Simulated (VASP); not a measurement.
# Ge (Cmmm) in VASP: elastic constants with PBEsol

Aim: the elastic constants of Ge with PBEsol.

Program: VASP 6.6.1. These are calculated values, not measurements. Logs are shortened: lines on timing, memory, paths and dates and some standing lists are left out, and cuts for length are marked.

## (1) The cell of the first run

The structure is orthorhombic, space group Cmmm (No. 65). Conventional cell: a = 2.794 Å, b = 5.201 Å, c = 2.698 Å, α = 90.00°, β = 90.00°, γ = 90.00°. Within 3.6 Å of Ge (site symmetry mmm) lie 8 Ge at 2.70 to 2.95 Å.

## (2) Elastic constants, PBEsol

File INCAR:

```
PREC = Accurate
ENCUT = 500
EDIFF = 1E-8
ISMEAR = -1
SIGMA = 0.05
LREAL = F
LASPH = T
NELM = 120
ALGO = Normal
ISIF = 3
LWAVE = F
LCHARG = F
GGA = PS
IBRION = 6
NFREE = 2
POTIM = 0.015
NSW = 1
GGA_COMPAT = F
```

File KPOINTS:

```
regular mesh
0
Gamma
  10 10 8
```

File POSCAR:

```
Ge
1.0
    1.3971490000     -2.6005160000      0.0000000000
    1.3971490000      2.6005160000      0.0000000000
    0.0000000000      0.0000000000      2.6982310000
Ge
1
Direct
    0.5000000000      0.5000000000      0.0000000000
```

Potentials or basis: VASP PAW PBE potentials, release 64 (Ge_d).

Run with:

```sh
$ cat potpaw_PBE.64/Ge_d/POTCAR > POTCAR
$ mpirun -np 1 vasp_std > vasp.out
```

OUTCAR:

```text
PREC = Accurate
   ENCUT = 500
   EDIFF = 1E-8
   ISMEAR = -1
   LREAL = F
   LASPH = T
   NELM = 120
   ISIF = 3
   GGA = PS
   IBRION = 6
   NFREE = 2
   POTIM = 0.015
   NSW = 1

 ion  position               nearest neighbor table
   1  0.500  0.500  0.000-

  LATTYP: Found a base centered orthorhombic cell.
 ALAT       =     2.7942980000
 B/A-ratio  =     1.8613018368
 C/A-ratio  =     0.9656203454

  Lattice vectors:

 A1 = (   1.3971490000,  -2.6005160000,   0.0000000000)
 A2 = (   1.3971490000,   2.6005160000,   0.0000000000)
 A3 = (   0.0000000000,   0.0000000000,   2.6982310000)

Analysis of symmetry for initial positions (statically):
=====================================================================
 Subroutine PRICEL returns:
 Original cell was already a primitive cell.

 Routine SETGRP: Setting up the symmetry group for a
 base centered orthorhombic supercell.

 Subroutine GETGRP returns: Found  8 space group operations
 (whereof  8 operations were pure point group operations)
 out of a pool of  8 trial point group operations.

The static configuration has the point symmetry D_2h.

Analysis of symmetry for dynamics (positions and initial velocities):
=====================================================================
 Subroutine PRICEL returns:
 Original cell was already a primitive cell.

 Routine SETGRP: Setting up the symmetry group for a
 base centered orthorhombic supercell.

 Subroutine GETGRP returns: Found  8 space group operations
 (whereof  8 operations were pure point group operations)
 out of a pool of  8 trial point group operations.

The dynamic configuration has the point symmetry D_2h.

 Subroutine INISYM returns: Found  8 space group operations
 (whereof  8 operations are pure point group operations),
 and found     1 'primitive' translations

----------------------------------------------------------------------------------------

                                     Primitive cell

  volume of cell :      19.6070

  direct lattice vectors                    reciprocal lattice vectors
     1.397149000 -2.600516000  0.000000000     0.357871637 -0.192269534  0.000000000
     1.397149000  2.600516000  0.000000000     0.357871637  0.192269534  0.000000000
     0.000000000  0.000000000  2.698231000     0.000000000  0.000000000  0.370613191

  length of vectors
     2.952068562  2.952068562  2.698231000     0.406250763  0.406250763  0.370613191

  position of ions in fractional coordinates (direct lattice)
     0.500000000  0.500000000  0.000000000

  ion indices of the primitive-cell ions
   primitive index   ion index
                 1           1

----------------------------------------------------------------------------------------

 KPOINTS: regular mesh

Automatic generation of k-mesh.
 Grid dimensions read from file:
 generate k-points for:   10   10    8

 Generating k-lattice:

  Cartesian coordinates                     Fractional coordinates (reciprocal lattice)
     0.035787164 -0.019226953  0.000000000     0.100000000  0.000000000  0.000000000
     0.035787164  0.019226953  0.000000000     0.000000000  0.100000000  0.000000000
     0.000000000  0.000000000  0.046326649     0.000000000  0.000000000  0.125000000

[... 101 lines left out ...]
  ext. energy  EPLUGINS =         0.00000000
  ---------------------------------------------------
  free energy    TOTEN  =        -4.70469488 eV

  energy without entropy =       -4.69997400  energy(sigma->0) =       -4.70233444

------------------------ aborting loop because EDIFF is reached ----------------------------------------

  FORCE on cell =-STRESS in cart. coord.  units (eV):
  Direction    XX          YY          ZZ          XY          YZ          ZX
  --------------------------------------------------------------------------------------
  -------------------------------------------------------------------------------------
  Total       -0.7134677     -0.2550484     -0.4099032      0.0000000      0.0000000      0.0000000
  in kB      -58.3006643    -20.8411595    -33.4950378      0.0000000      0.0000000      0.0000000
  external PRESSURE =     -37.5456205 kB  Pullay stress =       0.0000000 kB
[... 86 lines left out ...]
  FREE ENERGIE OF THE ION-ELECTRON SYSTEM (eV)
  ---------------------------------------------------
  free  energy   TOTEN  =        -4.7134231121 eV

  energy  without entropy=       -4.7085356699  energy(sigma->0) =       -4.71097939

[... ionic steps 4 to 16 ...]

--------------------------------------- Ionic step       17  -------------------------------------------

 number of electron      13.9999996 magnetization

------------------------ aborting loop because EDIFF is reached ----------------------------------------
[... 65 lines left out ...]
--------------------------------------- Ionic step       19  -------------------------------------------

 number of electron      14.0000007 magnetization

 Free energy of the ion-electron system (eV)
  ---------------------------------------------------
  ext. energy  EPLUGINS =         0.00000000
  ---------------------------------------------------
  free energy    TOTEN  =        -4.70469740 eV

  energy without entropy =       -4.69997654  energy(sigma->0) =       -4.70233697

 E-fermi :   6.1170     XC(G=0): -11.1875

 val. band max:        6.1011020986   @ k =   0.3000   0.3000   0.3750
 cond. band min:       6.1176912310   @ k =  -0.2000   0.1000   0.2500
 fundamental gap:      0.0165891325
 Fermi energy:         6.1170430593

 k-point     1 :       0.0000    0.0000    0.0000
  band No.  band energies     occupation
      1     -18.5900      2.00000
      2     -18.5148      2.00000
      3     -18.4638      2.00000
      4     -18.3713      2.00000
      5     -18.3535      2.00000
      6      -6.7945      2.00000
      7      12.7206      0.00000
      8      13.2046      0.00000
      9      14.7081      0.00000
     10      16.2484      0.00000
     11      18.5530      0.00000
[... 309 lines left out ...]
 k-point    24 :       0.4000    0.3000    0.0000
  band No.  band energies     occupation
      1     -18.5242      2.00000
      2     -18.4530      2.00000
      3     -18.4262      2.00000
      4     -18.4004      2.00000
      5     -18.3893      2.00000
      6      -1.4852      2.00000
      7       2.5592      2.00000
      8       3.7669      2.00000
      9      16.8419      0.00000
     10      22.0850      0.00000
     11      23.2962      0.00000

 [... further k-points ...]

------------------------ aborting loop because EDIFF is reached ----------------------------------------

  FORCE on cell =-STRESS in cart. coord.  units (eV):
  Direction    XX          YY          ZZ          XY          YZ          ZX
  --------------------------------------------------------------------------------------
  -------------------------------------------------------------------------------------
  Total       -0.7128471     -0.2547048     -0.4102022      0.0000000      0.0000000      0.0000000
  in kB      -58.2499542    -20.8130754    -33.5194729      0.0000000      0.0000000      0.0000000
  external PRESSURE =     -37.5275008 kB  Pullay stress =       0.0000000 kB
[... 16 lines left out ...]
  FREE ENERGIE OF THE ION-ELECTRON SYSTEM (eV)
  ---------------------------------------------------
  free  energy   TOTEN  =        -4.7046974022 eV

  energy  without entropy=       -4.6999765379  energy(sigma->0) =       -4.70233697

 INTERNAL STRAIN TENSORS FROM STRAINED CELLS
 ============================================

 INTERNAL STRAIN TENSOR FOR ION    1 for displacements in x,y,z  (eV/Angst):
          X           Y           Z          XY          YZ          ZX
  --------------------------------------------------------------------------------
  x    -0.00000     0.00000    -0.00000     0.00000     0.00000    -0.00000
  y    -0.00000     0.00000     0.00000     0.00000    -0.00000     0.00000
  z     0.00000     0.00000     0.00000     0.00000     0.00000     0.00000

 INTERNAL STRAIN TENSORS FROM DISPLACED ATOMS
 ============================================

 INTERNAL STRAIN TENSOR FOR ION    1 for displacements in x,y,z  (eV/Angst):
          X           Y           Z          XY          YZ          ZX
  --------------------------------------------------------------------------------
  x     0.00000     0.00000     0.00000     0.00000     0.00000     0.00000
  y     0.00000     0.00000     0.00000     0.00000     0.00000     0.00000
  z     0.00000     0.00000     0.00000     0.00000     0.00000     0.00000

 Eigenvectors and eigenvalues of the dynamical matrix
 ----------------------------------------------------

   1 f  =    0.000000 THz     0.000000 2PiTHz    0.000000 cm-1     0.000000 meV
             X         Y         Z           dx          dy          dz
      1.397149  0.000000  0.000000     0.000000    1.000000    0.000000

   2 f/i=    0.000000 THz     0.000000 2PiTHz    0.000000 cm-1     0.000000 meV
             X         Y         Z           dx          dy          dz
      1.397149  0.000000  0.000000     1.000000    0.000000    0.000000

   3 f/i=    0.000000 THz     0.000000 2PiTHz    0.000000 cm-1     0.000000 meV
             X         Y         Z           dx          dy          dz
      1.397149  0.000000  0.000000     0.000000    0.000000    1.000000

--------------------------------------------------------------------------------------------------------

 ELASTIC MODULI CONTR FROM IONIC RELAXATION (kBar)
 Direction    XX          YY          ZZ          XY          YZ          ZX
 --------------------------------------------------------------------------------
 XX           0.0000      0.0000      0.0000      0.0000      0.0000      0.0000
 YY           0.0000      0.0000      0.0000      0.0000      0.0000      0.0000
 ZZ           0.0000      0.0000      0.0000      0.0000      0.0000      0.0000
 XY           0.0000      0.0000      0.0000      0.0000      0.0000      0.0000
 YZ           0.0000      0.0000      0.0000      0.0000      0.0000      0.0000
 ZX           0.0000      0.0000      0.0000      0.0000      0.0000      0.0000
 --------------------------------------------------------------------------------

 TOTAL ELASTIC MODULI (kBar)
 Direction    XX          YY          ZZ          XY          YZ          ZX
 --------------------------------------------------------------------------------
 XX        1303.6415    536.3545    395.3127     -0.0000      0.0000      0.0000
 YY         536.3545    659.6351    378.0390     -0.0000      0.0000      0.0000
 ZZ         395.3127    378.0390   1072.2054      0.0000      0.0000      0.0000
 XY          -0.0000     -0.0000      0.0000     99.8655      0.0000      0.0000
 YZ           0.0000      0.0000      0.0000      0.0000    123.3886      0.0000
 ZX           0.0000      0.0000      0.0000      0.0000      0.0000    411.7531
 --------------------------------------------------------------------------------
```

Wall time 5.9 min (1 thread of Oxide Virtual Turin-like, shared host); peak memory 0.17 GiB.

What came out:

| Item | Value |
| --- | --- |
| Voigt bulk modulus | 59 GPa |

Elastic tensor in Voigt notation (GPa, in the Cartesian axes of the cell as first typed):
```
125  50  35   0   0   0
 50  64  35   0   0   0
 35  35 104   0   0   0
  0   0   0  12   0   0
  0   0   0   0  41   0
  0   0   0   0   0  10
```

Clamped-ion elastic tensor (GPa):
```
125  50  35   0   0   0
 50  64  35   0   0   0
 35  35 104   0   0   0
  0   0   0  12   0   0
  0   0   0   0  41   0
  0   0   0   0   0  10
```

Note on the elastic constants: the pressures along x, y and z are −5.8, −2.1 and −3.3 GPa, from OUTCAR's first "in kB" line. With IBRION = 6, VASP's tables follow a convention in which the nine constants of the upper-left block (C11, C12, …, C33) lack the cell's pressure, while stability, moduli and sound speeds follow from the slopes of stress against strain, which include it. So each of those nine had the mean of the pressures along its two axes added, and the others, such as C44, are unchanged. For a stress that isn't hydrostatic this is approximate, and the constants may still be off by about 3.7 GPa. That makes C11 125 GPa in place of 130, and the Voigt bulk modulus 59 GPa in place of 63. The table in the OUTCAR excerpt is as VASP printed it.

Caveat: the cell is under stress, which shifts elastic constants; the PAW data sets were made with another functional, which shifts forces and pressure a little.
